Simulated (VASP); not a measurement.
Crystal: AlH4.

```
Al H
1.0
     5.39914    0.00000    0.00000
     0.00000    5.39914    0.00000
     0.00000    0.00000    2.66280
Al H
1 4
Cartesian
  0.0000 0.0000 0.0000
  2.3007 0.0000 0.0000
  3.0985 0.0000 0.0000
  0.0000 2.3007 0.0000
  0.0000 3.0985 0.0000
```

The cell was generated, and may not be a known phase.

| Item | Value |
| --- | --- |
| Program | VASP 6.6.1 |
| Task | relaxation of cell and atoms |
| Functional | PBE |
| Potentials or basis | VASP PAW PBE potentials, release 64 (Al, H_h) |
| Cutoff | 1230 eV |
| k mesh | 8 × 8 × 14 |
| Occupations | gaussian, width 0.1 eV |
| Spin | no spin polarisation |

At the start: pressure -0.7 GPa; volume 15.52 Å³/atom.

Question: Where does the relaxation end?

Answer: Over 22 steps the energy falls by 8.2 meV/atom and the volume is 14.76 Å³/atom (-4.9 %); space group P4/mmm (No. 123, to 0.1 Å) before and after.

Step by step:
```
step  energy change (eV)  largest force (eV/Å)  pressure (GPa)  volume (Å³)
   1              0.0000                0.1055           -0.67        77.62
   2             -0.0083                0.1145           -0.91        76.90
   3             -0.0123                0.3855           -1.20        75.94
   4             -0.0151                0.3815           -1.15        75.65
   5             -0.0230                0.3676           -1.01        74.78
   6             -0.0338                0.3340           -0.57        73.05
   7             -0.0186                0.2772            0.73        69.62
   8             -0.0349                0.3227           -0.38        72.43
   9             -0.0388                0.1604           -0.15        72.44
  10             -0.0399                0.0104            0.06        72.46
  11             -0.0399                0.0170            0.05        72.46
  12             -0.0399                0.0161            0.05        72.47
  13             -0.0401                0.0132            0.06        72.51
  14             -0.0403                0.0074            0.09        72.59
  15             -0.0405                0.0045            0.13        72.74
  16             -0.0406                0.0086            0.14        72.78
  17             -0.0407                0.0319            0.05        73.03
  18             -0.0407                0.0327            0.05        73.03
  19             -0.0407                0.0277            0.04        73.14
  20             -0.0409                0.0123            0.02        73.48
  21             -0.0408                0.0193           -0.01        74.16
  22             -0.0409                0.0016            0.01        73.78
```

Final structure:
```
Al H
1.0
     5.42889    0.00000    0.00000
     0.00000    5.42889    0.00000
     0.00000    0.00000    2.50333
Al H
1 4
Direct
  0.00000 0.00000 0.00000
  0.42641 0.00000 0.00000
  0.57359 0.00000 0.00000
  0.00000 0.42641 0.00000
  0.00000 0.57359 0.00000
```

Caveat: an odd number of electrons without spin polarisation forces a metal; a magnetic or distorted state may lie lower.

The PBE cell relaxation behind this (5 atoms in its input) took 20 min of wall time on one MPI rank of Intel Xeon Platinum 8488C (Sapphire Rapids). Command: `mpirun -np 1 vasp_std > vasp.out`. The host was shared with other jobs, which can slow a run.
